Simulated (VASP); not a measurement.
Wanted: the native input for a VASP 6.6.1 run.

* Task: single point
* Functional: LDA
* Potentials or basis: VASP PAW LDA potentials, release 64 (Si)
* Cutoff: 500 eV
* k mesh: 8 × 8 × 8
* Occupations: gaussian, width 0.02 eV
* Spin: no spin polarisation
* Dipole correction: no
* Further INCAR settings: ALGO = Normal; EDIFF = 1e-06; NBANDS = 11

The structure of Si lies in POSCAR:

```
Si
1.0
    0.0000000000      2.7009711377      2.7009711377
    2.7009711377      0.0000000000      2.7009711377
    2.7009711377      2.7009711377      0.0000000000
Si
2
Direct
    0.7500000000      0.7500000000      0.7500000000
    0.5000000000      0.5000000000      0.5000000000
```

These files were run (other wordings do the same):

INCAR

```
SYSTEM = Si
PREC     = Accurate       ! precision mode
ENCUT    = 500            ! plane-wave cutoff, eV
EDIFF    = 1E-6           ! SCF threshold, eV
ISMEAR   = 0              ! smearing method
SIGMA    = 0.02           ! smearing width, eV
LREAL    = .False.        ! projectors in reciprocal space
LASPH    = .True.         ! aspherical terms in the spheres
NELM     = 120            ! most SCF steps
ALGO     = Normal         ! electronic algorithm
ISIF     = 2              ! what is computed and relaxed
LWAVE    = .False.        ! write WAVECAR
LCHARG   = .False.        ! write CHGCAR
GGA      = CA             ! functional
NBANDS   = 11             ! bands
GGA_COMPAT= .False.
```

KPOINTS

```
regular mesh
0
Gamma
  8 8 8
  0 0 0
```

Potentials or basis: VASP PAW LDA potentials, release 64 (Si).

The run is started by

```sh
$ cat potpaw_LDA.64/Si/POTCAR > POTCAR
$ mpirun -np 1 vasp_std > vasp.out
```

Results of the run:

The pressure is 0.1 GPa and the band gap on the k mesh is 0.49 eV (least direct gap 2.53 eV).

Wall time 6.8 s on 1 thread of Intel Xeon 8481C, on a shared host, peak memory 0.13 GiB.
